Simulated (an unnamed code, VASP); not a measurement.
## Two plane-wave programs on Cs2GaAg

The input INCAR:

```
SYSTEM = Cs2GaAg
  ALGO = Normal
  EDIFF = 1E-6
  EDIFFG = -0.04
  ENCUT = 600
  GGA = PE
  IBRION = 2
  ISIF = 3
  ISMEAR = 0
  LASPH = .TRUE.
  LCHARG = .FALSE.
  LREAL = .FALSE.
  LWAVE = .FALSE.
  NELM = 100
  NSW = 90
  PREC = Accurate
  SIGMA = 0.1
```

Contents of KPOINTS:

```
k-points
0
G
  6 6 2
  0 0 0
```

The input POSCAR:

```
Cs2GaAg
1.0
    4.6717454300      0.0000000000      0.0000000000
   -2.3358727100      4.0458502200      0.0000000000
    0.0000000000      0.0000000000      7.5693078100
Cs Ga Ag
2 1 1
Direct
    0.6666666700      0.3333333300      0.7485837300
    0.3333333300      0.6666666700      0.2514162700
    0.0000000000      0.0000000000      0.0000000000
    0.0000000000      0.0000000000      0.5000000000
```

Input for the unnamed code:

```yaml
crystal:
  lattice:
    - [4.67174543, 0.0, 0.0]
    - [-2.33587271, 4.04585022, 0.0]
    - [0.0, 0.0, 7.56930781]
  atoms:
    - { symbol: Cs, position: [0.66666667, 0.33333333, 0.74858373] }
    - { symbol: Cs, position: [0.33333333, 0.66666667, 0.25141627] }
    - { symbol: Ga, position: [0.0, 0.0, 0.0] }
    - { symbol: Ag, position: [0.0, 0.0, 0.5] }
basis:
  ecutwfc: 420
kpoints:
  mp_grid: { grid: [6, 6, 2] }
hamiltonian:
  xc: pbe
scf:
  occupations: { method: gaussian, width: 0.1 }
  lower_state_search: "off"
output:
  forces: true
  stress: true
  eigenvalues: true
relax:
  adjacent_minimum: "off"
  f_tol: 0.04
  max_steps: 70
  cell: { stress_tol: 0.4 }
```

Change from the starting cell: species swapped into the TmAgTe2 type (P-3m1, No. 164).

Alike in both runs: task relaxation of cell and atoms; functional PBE; k mesh 6 × 6 × 2; occupations gaussian, width 0.1 eV; no spin polarisation.

|  | VASP | unnamed code |
| --- | --- | --- |
| version | VASP 6.6.1 | unnamed code |
| potentials or method | VASP PAW PBE potentials, release 64 (Cs_sv, Ga_d, Ag), cutoff 600 eV | scalar-relativistic, plane waves, PAW |
| valence electrons in the cell | 42 | 50 |

|  | VASP | unnamed code | unnamed code less VASP |
| --- | --- | --- | --- |
| gap on the k mesh at the Fermi level, each at its own relaxed structure (eV) | none | none | - |
| relaxed volume (Å³/atom) | 50.72 | 50.94 | +0.226 |
| relaxed cell length with the largest relative difference (Å) | 6.422 | 6.462 | +0.0398 |

A gap of «none» marks a metal or a gap that the smearing closes. VASP's potentials hold 42 valence electrons a cell and the unnamed code's 50, so a difference there can come from the potentials and not from the codes.

The k mesh is coarse, so the values compare programs but aren't converged. Spin-orbit coupling is off throughout. Noted on VASP's run: the volume moved by over 15 %.

Cost of the runs:

- unnamed code: 79 s of wall time on 1 thread of an Arm Neoverse V1, started by `dft run input.yaml --threads 1 --pin off --max-ram 2048MiB --backend cpu --events-out ev --progress --plain --runs-dir out`.

Each time is that of a single run on a host shared with other jobs, which can slow it. The unnamed code's time covers its whole relaxation, of 13 steps. The unnamed code was a development build. These times show the scale of the cost.
